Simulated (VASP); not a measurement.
TiGeRu4: single point with PBE

The system is TiGeRu4.

```
CELL_PARAMETERS angstrom
3.01381 0.00000 0.00000
0.00000 3.01381 0.00000
0.00000 0.00000 9.42269
ATOMIC_POSITIONS crystal
Ti 0.00000 0.00000 0.00000
Ge 0.50000 0.50000 0.50000
Ru 0.50000 0.50000 0.15901
Ru 0.00000 0.00000 0.34698
Ru 0.50000 0.50000 0.84099
Ru 0.00000 0.00000 0.65302
```

```
Program             : VASP 6.6.1
Task                : single point
Functional          : PBE
Potentials or basis : VASP PAW PBE potentials, release 64 (Ti_sv, Ge_d, Ru_pv)
Cutoff              : 500 eV
k mesh              : 5 × 5 × 2
Occupations         : gaussian, width 0.2 eV
Spin                : no spin polarisation
```

```
Pressure               : 0.1 GPa
Largest force          : 0.048 eV/Å
Band gap on the k mesh : zero (bands 41 and 42 overlap by 0.81 eV)
```

Forces on the atoms (eV/Å):
```
Ti   0.000  0.000  0.000
Ge   0.000  0.000  0.000
Ru   0.000  0.000 -0.048
Ru   0.000  0.000 -0.002
Ru   0.000  0.000  0.048
Ru   0.000  0.000  0.002
```

Stress tensor (GPa, compression positive):
```
-0.01  0.00  0.00
 0.00 -0.01  0.00
 0.00  0.00  0.23
```

Levels at points of the mesh, in eV from the Fermi level:
| k point | band 39 | band 40 | band 41 | band 42 | band 43 | band 44 | band 45 | band 46 |
| --- | --- | --- | --- | --- | --- | --- | --- | --- |
| (0.00, 0.00, 0.00) | -0.99 | -0.34 | -0.34 | -0.15 | 0.27 | 0.28 | 0.37 | 0.75 |
| (0.00, 0.00, 0.50) | -1.03 | -0.15 | -0.08 | -0.08 | -0.07 | 0.23 | 0.53 | 0.78 |

It took 76 s on 1 thread of Intel Xeon 8481C, with other jobs on the host, peak memory 0.22 GiB.

Caveat: the k points lie up to 0.42 Å⁻¹ apart, too coarse for converged energies and pressures of a metal.
